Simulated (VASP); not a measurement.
# Cd (P6/mmm) in VASP: relaxation of cell and atoms with PBEsol

Aim: the relaxation of cell and atoms of Cd with PBEsol.

All numbers are computed with VASP 6.6.1; they aren't measurements. Logs are shortened: lines on timing, memory, paths and dates and some standing lists are left out, and cuts for length are marked.

### 1 The cell of the first run

The structure is hexagonal, space group P6/mmm (No. 191). Conventional cell: a = 2.331 Å, b = 2.331 Å, c = 2.191 Å, α = 90.00°, β = 90.00°, γ = 120.00°. Cd (site symmetry 6/mmm) has 8 Cd at 2.19 to 2.33 Å within 2.9 Å.

This isn't the form of Cd at room conditions, which is hcp.

### 2 Relaxation of cell and atoms, PBEsol, target pressure 310 GPa, at which the enthalpy is minimised

INCAR reads:

```
SYSTEM = Cd
  ALGO = Normal
  EDIFF = 1E-7
  EDIFFG = -0.005
  ENCUT = 630
  GGA = PS
  GGA_COMPAT = .FALSE.
  IBRION = 2
  ISIF = 3
  ISMEAR = -1
  LASPH = .TRUE.
  LCHARG = .FALSE.
  LREAL = .FALSE.
  LWAVE = .FALSE.
  NELM = 120
  NELMIN = 4
  NSW = 60
  PREC = Accurate
  PSTRESS = 3100.0
  SIGMA = 0.1
```

KPOINTS reads:

```
k-points
0
G
  19 19 17
  0 0 0
```

POSCAR reads:

```
Cd
1.0
    2.3310523220      0.0000000000      0.0000000000
   -1.1655261610      2.0187505284      0.0000000000
    0.0000000000      0.0000000000      2.1911891827
Cd
1
Direct
    0.0000000000      0.0000000000      0.0000000000
```

Potentials or basis: VASP PAW PBE potentials, release 64 (Cd_sv_GW).

Launch:

```
$ cat potpaw_PBE.64/Cd_sv_GW/POTCAR > POTCAR
$ mpirun -np 1 vasp_std > vasp.out
```

OUTCAR:

```text
SYSTEM = Cd
   EDIFF = 1E-7
   EDIFFG = -0.005
   ENCUT = 630
   GGA = PS
   IBRION = 2
   ISIF = 3
   ISMEAR = -1
   LASPH = .TRUE.
   LREAL = .FALSE.
   NELM = 120
   NELMIN = 4
   NSW = 60
   PREC = Accurate
   PSTRESS = 3100.0

 ion  position               nearest neighbor table
   1  0.000  0.000  0.000-

  LATTYP: Found a hexagonal cell.
 ALAT       =     2.3310523220
 C/A-ratio  =     0.9400000000

  Lattice vectors:

 A1 = (   2.3310523220,   0.0000000000,   0.0000000000)
 A2 = (  -1.1655261610,   2.0187505284,   0.0000000000)
 A3 = (   0.0000000000,   0.0000000000,   2.1911891827)

Analysis of symmetry for initial positions (statically):
=====================================================================
 Subroutine PRICEL returns:
 Original cell was already a primitive cell.

 Routine SETGRP: Setting up the symmetry group for a
 hexagonal supercell.

 Subroutine GETGRP returns: Found 24 space group operations
 (whereof 24 operations were pure point group operations)
 out of a pool of 24 trial point group operations.

The static configuration has the point symmetry D_6h.

Analysis of symmetry for dynamics (positions and initial velocities):
=====================================================================
 Subroutine PRICEL returns:
 Original cell was already a primitive cell.

 Routine SETGRP: Setting up the symmetry group for a
 hexagonal supercell.

 Subroutine GETGRP returns: Found 24 space group operations
 (whereof 24 operations were pure point group operations)
 out of a pool of 24 trial point group operations.

The dynamic configuration has the point symmetry D_6h.

 Subroutine INISYM returns: Found 24 space group operations
 (whereof 24 operations are pure point group operations),
 and found     1 'primitive' translations

----------------------------------------------------------------------------------------

                                     Primitive cell

  volume of cell :      10.3113

  direct lattice vectors                    reciprocal lattice vectors
     2.331052322  0.000000000  0.000000000     0.428990800  0.247677954  0.000000000
    -1.165526161  2.018750528  0.000000000     0.000000000  0.495355907  0.000000000
     0.000000000  0.000000000  2.191189183     0.000000000  0.000000000  0.456373191

  length of vectors
     2.331052322  2.331052322  2.191189183     0.495355907  0.495355907  0.456373191

  position of ions in fractional coordinates (direct lattice)
     0.000000000  0.000000000  0.000000000

  ion indices of the primitive-cell ions
   primitive index   ion index
                 1           1

----------------------------------------------------------------------------------------

 KPOINTS: k-points

Automatic generation of k-mesh.
 Grid dimensions read from file:
 generate k-points for:   19   19   17

 Generating k-lattice:

  Cartesian coordinates                     Fractional coordinates (reciprocal lattice)
     0.022578463  0.013035682  0.000000000     0.052631579  0.000000000  0.000000000
     0.000000000  0.026071364  0.000000000     0.000000000  0.052631579  0.000000000
     0.000000000  0.000000000  0.026845482     0.000000000  0.000000000  0.058823529

  Length of vectors
     0.026071364  0.026071364  0.026845482

  Shift w.r.t. Gamma in fractional coordinates (k-lattice)
     0.000000000  0.000000000  0.000000000

 Subroutine IBZKPT returns following result:
 ===========================================

 Found    360 irreducible k-points:

 Following reciprocal coordinates:
            Coordinates               Weight
  0.000000  0.000000  0.000000      1.000000
  0.052632  0.000000  0.000000      6.000000
  0.105263  0.000000  0.000000      6.000000
  0.157895  0.000000  0.000000      6.000000
  0.210526 -0.000000  0.000000      6.000000
  0.263158 -0.000000  0.000000      6.000000
[... 16 lines left out ...]
  0.263158  0.105263  0.000000     12.000000
  0.315789  0.105263  0.000000     12.000000
 [... further k-points ...]
   k-points           NKPTS =    360   k-points in BZ     NKDIM =    360   number of bands    NBANDS=     14
   number of dos      NEDOS =    301   number of ions     NIONS =      1
   total plane-waves  NPLWV =   7200
   dimension x,y,z NGX =    20 NGY =   20 NGZ =   18
   dimension x,y,z NGXF=    40 NGYF=   40 NGZF=   36
   ions per type =               1
   NGX,Y,Z   is equivalent  to a cutoff of  14.26, 14.26, 13.66 a.u.
   NGXF,Y,Z  is equivalent  to a cutoff of  28.53, 28.53, 27.31 a.u.
 SYSTEM =  Cd
   PREC   = accura    normal or accurate (medium, high low for compatibility)
   ISTART =      0    job   : 0-new  1-cont  2-samecut
   ICHARG =      2    charge: 1-file 2-atom 10-const
   ISPIN  =      1    spin polarized calculation?
   LNONCOLLINEAR =      F non collinear calculations
   LSORBIT =      F    spin-orbit coupling
   LASPH  =      T    aspherical Exc in radial PAW
   ENCUT  =  630.0 eV  46.30 Ry    6.80 a.u.   4.77  4.77  4.48*2*pi/ulx,y,z
   NELM   =    120;   NELMIN=  4; NELMDL= -5     # of ELM steps
   EDIFF  = 0.1E-06   stopping-criterion for ELM
   LREAL  =      F    real-space projection
   EDIFFG = -.5E-02   stopping-criterion for IOM
   NSW    =     60    number of steps for IOM
   IBRION =      2    ionic relax: 0-MD 1-quasi-New 2-CG
   NFREE  =      1    steps in history (QN), initial steepest desc. (CG)
   ISIF   =      3    stress and relaxation
   ISYM   =      2    0-nonsym 1-usesym 2-fastsym
   POTIM  = 0.5000    time-step for ionic-motion
   TEBEG  =    0.0;   TEEND  =   0.0 temperature during run
   PSTRESS= 3100.0 pullay stress
   NELECT =      20.0000    total number of electrons
   NUPDOWN=      -1.0000    fix difference up-down
   EMIN   =  10.00;   EMAX   =-10.00  energy-range for DOS
   EFERMI =   0.00;   METHOD = LEGACY
   ISMEAR =    -1;   SIGMA  =   0.10  broadening in eV -4-tet -1-fermi 0-gaus
   EFERMI_NEDOS =   21; number of points for ismear=-14 and -15
   IALGO  =     38    algorithm
   IMIX   =      4    mixing-type and parameters
     AMIX     =   0.40;   BMIX     =  1.00
     AMIX_MAG =   1.60;   BMIX_MAG =  1.00
  volume/ion in A,a.u.               =      10.31        69.58
  Fermi-wavevector in a.u.,A,eV,Ry     =   2.041644  3.858147 56.713294  4.168310
  Thomas-Fermi vector in A             =   3.046800
   LORBIT       =      0    0 simple, 1 ext, 2 COOP (PROOUT), +10 PAW based schemes
   GGA     = PS    functional components
   LHFCALC =     F    Hartree Fock is set to
   AEXX    =    0.0000 exact exchange contribution
   IVDW    =     0    specifies the selected vdW correction
   LEPSILON=     F    determine dielectric tensor
   LRPA    =     F    only Hartree local field effects (RPA)
 conjugate gradient relaxation of ions
 non-spin polarized calculation
  energy-cutoff  :      630.00
  volume of cell :       10.31
 maximum number of plane-waves:       393
 NGX is ok and might be reduce to    20

--------------------------------------- Ionic step        1  -------------------------------------------

 number of electron      20.0000000 magnetization

 Free energy of the ion-electron system (eV)
  ---------------------------------------------------
  ext. energy  EPLUGINS =         0.00000000
  ---------------------------------------------------
  free energy    TOTEN  =         4.90200202 eV

  energy without entropy =        4.91341159  energy(sigma->0) =        4.90770680

------------------------ aborting loop because EDIFF is reached ----------------------------------------

  FORCE on cell =-STRESS in cart. coord.  units (eV):
  Direction    XX          YY          ZZ          XY          YZ          ZX
  --------------------------------------------------------------------------------------
  -------------------------------------------------------------------------------------
  Total       20.8424266     20.8424266     25.1193049      0.0000000     -0.0000000      0.0000000
  in kB     3238.5030752   3238.5030752   3903.0458213      0.0000000     -0.0000000      0.0000000
  external PRESSURE =     360.0173239 kB  Pullay stress =    3100.0000000 kB
[... 94 lines left out ...]
  energy  without entropy=        3.8885169227  energy(sigma->0) =        3.88468653

  enthalpy is  TOTEN    =        24.7875653840 eV   P V=       20.9067092504

[... ionic steps 4 to 10 ...]

--------------------------------------- Ionic step       11  -------------------------------------------

 number of electron      19.9999991 magnetization

------------------------ aborting loop because EDIFF is reached ----------------------------------------
[... 69 lines left out ...]
--------------------------------------- Ionic step       13  -------------------------------------------

 number of electron      19.9999991 magnetization

 Free energy of the ion-electron system (eV)
  ---------------------------------------------------
  ext. energy  EPLUGINS =         0.00000000
  ---------------------------------------------------
  free energy    TOTEN  =         4.25435170 eV

  energy without entropy =        4.26112715  energy(sigma->0) =        4.25773942

 E-fermi :  18.9097     XC(G=0): -16.0532

 val. band max:       18.8241954373   @ k =   0.1579   0.0526   0.4118
 cond. band min:      18.9206327777   @ k =   0.3158   0.2105   0.4118
 fundamental gap:      0.0964373403
 Fermi energy:        18.9097239936

 k-point     1 :       0.0000    0.0000    0.0000
  band No.  band energies     occupation
      1     -88.2480      2.00000
      2     -48.9417      2.00000
      3     -48.8684      2.00000
      4     -48.8684      2.00000
      5       1.3183      2.00000
      6       1.8033      2.00000
      7       4.4836      2.00000
      8       4.4836      2.00000
      9       8.2336      2.00000
     10       8.2336      2.00000
     11      30.6463      0.00000
     12      30.9097      0.00000
     13      39.2541      0.00000
     14      40.5076      0.00000
[... 377 lines left out ...]
      1     -88.1202      2.00000
      2     -49.6378      2.00000
      3     -49.1105      2.00000
      4     -48.8504      2.00000
      5       2.0880      2.00000
      6       3.0086      2.00000
      7       6.1475      2.00000
      8       6.5419      2.00000
      9       7.6299      2.00000
     10      10.3753      2.00000
     11      22.8589      0.00000
     12      28.5296      0.00000
     13      35.2734      0.00000
     14      38.6235      0.00000

 [... further k-points ...]

------------------------ aborting loop because EDIFF is reached ----------------------------------------

  FORCE on cell =-STRESS in cart. coord.  units (eV):
  Direction    XX          YY          ZZ          XY          YZ          ZX
  --------------------------------------------------------------------------------------
  -------------------------------------------------------------------------------------
  Total       20.5170863     20.5170863     20.5198136      0.0000000      0.0000000      0.0000000
  in kB     3100.0789341   3100.0789341   3100.4910155      0.0000000      0.0000000      0.0000000
  external PRESSURE =       0.2162945 kB  Pullay stress =    3100.0000000 kB
[... 20 lines left out ...]
  energy  without entropy=        4.2611271465  energy(sigma->0) =        4.25773942

  enthalpy is  TOTEN    =        24.7709156115 eV   P V=       20.5165639145

 reached required accuracy - stopping structural energy minimisation
```

Run time: 9.3 min. Hardware: 1 thread of Intel Xeon Platinum 8259CL at 2.50GHz (Skylake/Cascade Lake), shared host; peak memory 0.23 GiB.

What came out:

```
Free energy                                                : 4.2544 eV
Relaxed volume                                             : 10.60 Å³/atom
Relaxed cell                                               : a = 2.326 Å, b = 2.326 Å, c = 2.264 Å, α = 90.00°, β = 90.00°, γ = 120.00°
Space group after relaxing (to 0.1 Å)                      : P6/mmm (No. 191)
Energy change on relaxing (the run minimises the enthalpy) : -647.7 meV/atom
Ionic steps                                                : 13
Pressure after relaxing                                    : 310.0 GPa
Band gap on the k mesh                                     : zero (bands 10 and 11 overlap by 6.13 eV)
```

Step by step:
| step | energy change (eV) | largest force (eV/Å) | pressure (GPa) | volume (Å³) |
| --- | --- | --- | --- | --- |
| 1 | 0.0000 | 0.0000 | 346.00 | 10.31 |
| 2 | -4.0971 | 0.0000 | 106.59 | 14.01 |
| 3 | -1.0211 | 0.0000 | 287.09 | 10.81 |
| 4 | -0.8124 | 0.0000 | 299.10 | 10.69 |
| 5 | 0.5999 | 0.0000 | 384.07 | 10.14 |
| 6 | -0.6759 | 0.0000 | 308.28 | 10.62 |
| 7 | -0.6660 | 0.0000 | 308.92 | 10.61 |
| 8 | -0.6628 | 0.0000 | 309.15 | 10.61 |
| 9 | -0.5543 | 0.0000 | 315.47 | 10.56 |
| 10 | -0.6461 | 0.0000 | 310.11 | 10.60 |
| 11 | -0.6458 | 0.0000 | 310.12 | 10.60 |
| 12 | -0.6542 | 0.0000 | 309.59 | 10.61 |
| 13 | -0.6477 | 0.0000 | 310.02 | 10.60 |

Final structure:
```yaml
crystal:
  lattice:
    - [2.32551, 0.00000, 0.00000]
    - [-1.16276, 2.01395, 0.00000]
    - [0.00000, 0.00000, 2.26405]
  atoms:
    - { symbol: Cd, position: [0.00000, 0.00000, 0.00000] }
```

Caveat: the cell is relaxed towards a set pressure, so the run minimises the enthalpy, not the energy; the PAW data sets were made with another functional, which shifts forces and pressure a little.

The gap in the log of VASP goes by the Fermi energy; the results here count the filled bands.